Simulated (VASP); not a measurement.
Runs of VASP 6.6.1 on Be3PdCl3. The structure is that of space group Pm-3m (No. 221), or close to it. The cells are those of the table. 

```csv
task,spin,cell,k mesh,gap on the mesh (eV),pressure (GPa),relaxed volume (Å³/atom)
single point,collinear,"a = 4.947 Å, 7 atoms",4 × 4 × 4,none,-6.3,-
relaxation of cell and atoms,off,"relaxed from a = 4.758 Å, 7 atoms",8 × 8 × 8,none,0.0,15.36
single point,off,"a = 4.947 Å, 7 atoms",4 × 4 × 4,none,(b),-
single point,off,"a = 4.755 Å, 7 atoms",8 × 8 × 8,none,0.0,-
relaxation of cell and atoms,off,"relaxed from a = 4.947 Å, 7 atoms",4 × 4 × 4,none,0.0,15.37
single point,off,"a = 4.758 Å, 7 atoms",4 × 4 × 4,none,(a),-
```

Alike in all rows: level PBE; potentials or basis VASP PAW PBE potentials, release 64 (Be, Pd, Cl); cutoff (eV) 600; smearing gaussian 0.1 eV.

Problem. Fill in the values left out.

Solution. (a) -0.2; (b) -6.4.

Caveats: an odd number of electrons without spin polarisation forces a metal (at least some runs); a magnetic or distorted state may lie lower (at least some runs); the cell stands under tension (at least some runs).

A k mesh can miss the band edges, and the runs leave out spin-orbit coupling on Pd.

A gap of «none» marks levels without a gap at the run's occupations.

Wall times with 7 atoms in the input: PBE single point (4 runs), 17 to 68 s each; PBE cell relaxation (2 runs), 45 to 85 s each. They ran on one MPI rank of Intel Xeon 6975P-C (Granite Rapids). Launch command: `mpirun -np 1 vasp_std > vasp.out`. The times give a sense of scale, and aren't a controlled comparison. The hosts were shared with other jobs, which can slow a run.
